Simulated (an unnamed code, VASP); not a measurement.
# One calculation of FeCo, two programs

```
Fe Co
1.0
     2.84488    0.00000    0.00000
     0.00000    2.84488    0.00000
     0.00000    0.00000    2.84488
Fe Co
1 1
Cartesian
  1.4224 1.4224 1.4224
  0.0000 0.0000 0.0000
```

Alike in both runs: functional PBE; k mesh 14 × 14 × 14; occupations gaussian, width 0.1 eV; collinear spin.

The unnamed code relaxed the structure, and its values are those at the end. VASP's run is a single point on that final structure, the one shown.

```csv
,VASP,unnamed code
version,VASP 6.6.1,unnamed code
potentials or method,"VASP PAW PBE potentials, release 64 (Fe, Co)","scalar-relativistic, plane waves, PAW"
plane-wave cutoff (eV),600,420
valence electrons in the cell,17,33
```

```tsv
	VASP	unnamed code	unnamed code less VASP
gap on the k mesh at the Fermi level (eV)	none	none	-
pressure (GPa)	-0.4	0.0	+0.42
net moment per atom (μB)	2.26	2.27	+0.005
size of the moment on the site where the two differ most (μB)	1.76	1.83	+0.069
```

Site moments also hang on the region over which each program counts them. A gap of «none» marks a metal or a gap that the smearing closes. VASP's potentials hold 17 valence electrons a cell and the unnamed code's 33, so a difference there can come from the potentials and not from the codes.

Time and hardware:

- unnamed code: 17 s of wall time on 2 threads of an Intel Xeon 6975P-C (Granite Rapids), started by `dft run input.yaml --threads 2 --pin off --max-ram 5120MiB --backend cpu --events-out ev --progress --plain --runs-dir out`.

Each run was timed once on a host shared with other jobs, which can slow it. The unnamed code's time covers its whole relaxation, of 4 steps. The unnamed code was a development build.
